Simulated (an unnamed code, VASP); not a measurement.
# One calculation of Si3N4, two programs

Contents of INCAR:

```
SYSTEM = Si3N4
ALGO     = Normal         ! electronic algorithm
EDIFF    = 1E-6           ! SCF threshold, eV
ENCUT    = 520            ! plane-wave cutoff, eV
ISIF     = 2              ! what is computed and relaxed
ISMEAR   = 0              ! smearing method
LASPH    = .True.         ! aspherical terms in the spheres
LCHARG   = .True.         ! write CHGCAR
LELF     = .True.         ! ELF
LREAL    = .False.        ! projectors in reciprocal space
LVHAR    = .True.       
LWAVE    = .False.        ! write WAVECAR
NBANDS   = 45             ! bands
NELM     = 80             ! most SCF steps
PREC     = Accurate       ! precision mode
SIGMA    = 0.1            ! smearing width, eV
```

KPOINTS

```
k-points
0
Gamma
  3 3 6
  0 0 0
```

File POSCAR:

```
Si3N4
1.0
    7.6020000000      0.0000000000      0.0000000000
   -3.8010000000      6.5835251196      0.0000000000
    0.0000000000      0.0000000000      2.9060000000
Si N
6 8
Direct
    0.7684700000      0.1745300000      0.2500000000
    0.5939400000      0.7684700000      0.7500000000
    0.8254700000      0.5939400000      0.2500000000
    0.2315300000      0.8254700000      0.7500000000
    0.4060600000      0.2315300000      0.2500000000
    0.1745300000      0.4060600000      0.7500000000
    0.0305400000      0.3302300000      0.2459000000
    0.7003100000      0.0305400000      0.7459000000
    0.6697700000      0.7003100000      0.2459000000
    0.9694600000      0.6697700000      0.7459000000
    0.2996900000      0.9694600000      0.2459000000
    0.3302300000      0.2996900000      0.7459000000
    0.6666666667      0.3333333333      0.2502000000
    0.3333333333      0.6666666667      0.7502000000
```

Input for the unnamed code:

```yaml
crystal:
  lattice:
    - [7.602, 0.0, 0.0]
    - [-3.801, 6.5835251196, 0.0]
    - [0.0, 0.0, 2.906]
  atoms:
    - { symbol: Si, position: [0.76847, 0.17453, 0.25] }
    - { symbol: Si, position: [0.59394, 0.76847, 0.75] }
    - { symbol: Si, position: [0.82547, 0.59394, 0.25] }
    - { symbol: Si, position: [0.23153, 0.82547, 0.75] }
    - { symbol: Si, position: [0.40606, 0.23153, 0.25] }
    - { symbol: Si, position: [0.17453, 0.40606, 0.75] }
    - { symbol: "N", position: [0.03054, 0.33023, 0.2459] }
    - { symbol: "N", position: [0.70031, 0.03054, 0.7459] }
    - { symbol: "N", position: [0.66977, 0.70031, 0.2459] }
    - { symbol: "N", position: [0.96946, 0.66977, 0.7459] }
    - { symbol: "N", position: [0.29969, 0.96946, 0.2459] }
    - { symbol: "N", position: [0.33023, 0.29969, 0.7459] }
    - { symbol: "N", position: [0.6666666667, 0.3333333333, 0.2502] }
    - { symbol: "N", position: [0.3333333333, 0.6666666667, 0.7502] }
basis:
  ecutwfc: 420
kpoints:
  mp_grid: { grid: [3, 3, 6] }
hamiltonian:
  xc: lda
  pseudopotentials: { kind: paw }
scf:
  occupations: { method: gaussian, width: 0.1 }
output:
  forces: true
  stress: true
  eigenvalues: true
```

Alike in both runs: task single point; functional LDA; k mesh 3 × 3 × 6; occupations gaussian, width 0.1 eV; no spin polarisation.

|  | VASP | unnamed code |
| --- | --- | --- |
| version | VASP 6.6.1 | unnamed code |
| potentials or method | VASP PAW LDA potentials, release 64 (Si, N) | scalar-relativistic, plane waves, PAW |
| plane-wave cutoff (eV) | 520 | 420 |
| valence electrons in the cell | 64 | 64 |

```csv
,VASP,unnamed code,unnamed code less VASP
gap on the k mesh at the Fermi level (eV),4.13,4.15,+0.020
least direct gap on the mesh (eV),4.34,4.35,+0.020
pressure (GPa),-2.7,-3.1,-0.39
"traceless stress, the component that is largest in VASP (GPa)",-0.28,-0.28,+0.004
rms of the force components (eV/Å),0.157,0.156,-0.0012
```

LDA's correlation is that of Perdew and Zunger in VASP and of Perdew and Wang (1992) in the unnamed code. Atom by atom the forces differ by 0.003 eV/Å (rms over components).

Run times:

- unnamed code: 14 s of wall time on 1 thread of an Intel Xeon at 2.5 GHz (Skylake/Cascade Lake), started by `dft run input.yaml --threads 1 --pin off --max-ram 3072MiB --backend cpu --events-out ev --progress --plain --runs-dir out`.

Each time is that of a single run on a shared host, so it is rough. A run may also have computed things that aren't shown. The unnamed code was a development build.
